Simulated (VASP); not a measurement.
Fe: electric field gradients with PBE

The system is Fe.

```xyz
2
Lattice="2.4260 0.0000 0.0000 -1.2130 2.1010 0.0000 0.0000 0.0000 3.8291" Properties=species:S:1:pos:R:3 pbc="T T T"
Fe    0.0000    1.4007    0.9573
Fe    1.2130    0.7003    2.8718
```

This cell differs from its parent crystal: volume scaled by 0.99.

```
Program                : VASP 6.6.1
Task                   : electric field gradients
Functional             : PBE
Potentials or basis    : VASP PAW PBE potentials, release 64 (Fe)
Cutoff                 : 520 eV
k mesh                 : 17 × 17 × 10
Occupations            : fermi-dirac, width 0.08 eV
Spin                   : no spin polarisation
Dipole correction      : no
Further INCAR settings : ALGO = Normal; EDIFF = 1e-08; NBANDS = 15
```

```
Pressure               : 13.6 GPa
Band gap on the k mesh : zero (band 8 reaches 8.30 eV, above the bottom of band 9 at 6.36 eV)
```

Stress tensor (GPa, compression positive):
```
13.13  0.00  0.00
 0.00 13.13  0.00
 0.00  0.00 14.42
```

Levels at points of the mesh, in eV from the Fermi level:
| k point | band 5 | band 6 | band 7 | band 8 | band 9 | band 10 | band 11 | band 12 |
| --- | --- | --- | --- | --- | --- | --- | --- | --- |
| (0.00, 0.00, 0.00) | -1.61 | -1.26 | -1.26 | -0.91 | -0.91 | 0.58 | 0.75 | 0.75 |
| (0.00, 0.00, 0.50) | -1.89 | -1.89 | -1.89 | -1.89 | 0.34 | 0.34 | 0.34 | 0.34 |

Electric field gradients, principal values (V/Å²):
```tsv
atom	least	middle	greatest (by size)
1 Fe	3.985	3.986	-7.971
2 Fe	3.985	3.986	-7.971
```

It took 32 s on 1 thread of Intel(R) Xeon(R) Platinum 8488C (Sapphire Rapids), on a shared host, peak memory 0.16 GiB.

Caveat: without QUAD_EFG the Cq values of the log hold for a quadrupole moment of 1 mb, not for the nuclei; the run has no spin polarisation. Spin polarisation is off, so any magnetic state and its effect on volume and gap are missing.
